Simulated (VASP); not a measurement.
A run of VASP 6.6.1:

File INCAR:

```
ALGO = Normal ; EDIFF = 1E-6
ENCUT = 500 ; GGA = PS
GGA_COMPAT = F ; ISIF = 2
ISMEAR = -1 ; LASPH = T
LCHARG = F ; LREAL = F
LWAVE = F ; NBANDS = 12
NELM = 120 ; PREC = Accurate
SIGMA = 0.05
```

Contents of KPOINTS:

```
k-points
0
Gamma
  14 14 14
```

POSCAR

```
Y
1.0
    0.0000000000      2.2958180281      2.2958180281
    2.2958180281      0.0000000000      2.2958180281
    2.2958180281      2.2958180281      0.0000000000
Y
1
Direct
    0.0000000000      0.0000000000      0.0000000000
```

Potentials or basis: VASP PAW PBE potentials, release 64 (Y_sv).

Run with:

```sh
$ cat potpaw_PBE.64/Y_sv/POTCAR > POTCAR
$ mpirun -np 1 vasp_std > vasp.out
```

Hardware: 1 thread of Intel Xeon 8481C (shared host).

Question: How long does it take, and how much memory?

Answer: Run time: 19 s on 1 thread of Intel Xeon 8481C, on a shared host, peak memory 0.17 GiB. Counts: scf iterations 11, k points 104.
